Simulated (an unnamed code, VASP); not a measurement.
**Ti2S3: VASP beside the unnamed code**

```xyz
5
Lattice="5.1849 0.0000 0.0000 -2.5925 4.4903 0.0000 0.0000 0.0000 4.1213" Properties=species:S:1:pos:R:3 pbc="T T T"
Ti    0.0000    2.9935    0.0000
Ti    2.5925    1.4968    0.0000
S     2.5925    0.0000    0.0000
S    -1.2962    2.2451    0.0000
S     1.2962    2.2451    0.0000
```

Alike in both runs: task single point; functional PBE; k mesh 6 × 6 × 4; occupations gaussian, width 0.1 eV; collinear spin.

|  | VASP | unnamed code |
| --- | --- | --- |
| version | VASP 6.6.1 | unnamed code |
| potentials or method | VASP PAW PBE potentials, release 64 (Ti_sv, S) | scalar-relativistic, plane waves, PAW |
| plane-wave cutoff (eV) | 500 | 420 |
| valence electrons in the cell | 42 | 42 |

```tsv
	VASP	unnamed code	unnamed code less VASP
gap on the k mesh at the Fermi level (eV)	none	none	-
net moment per atom (μB)	0.00	0.00	0.000
```

A gap of «none» marks a metal or a gap that the smearing closes. With one functional, cell and mesh, what is left measures potentials, basis and numerics. The unnamed code's warnings: seeded moment not kept.

The k mesh is coarse, so the values compare programs but aren't converged.

How long it took:

|  | VASP | unnamed code |
| --- | --- | --- |
| wall time | not given | 58 s |
| run on | 1 core | 1 thread |
| processor | virtual AMD Turin | Intel Xeon at 2.5 GHz (Skylake/Cascade Lake) |
| launch command | `mpirun -np 1 vasp_std > vasp.out` | `dft run input.yaml --threads 1 --pin off --max-ram 2560MiB --backend cpu --events-out ev --progress --plain --runs-dir out` |

Each time is that of a single run on a host shared with other jobs, which can slow it. A run may also have computed things that aren't shown. The unnamed code was a development build. These times show the scale of the cost.
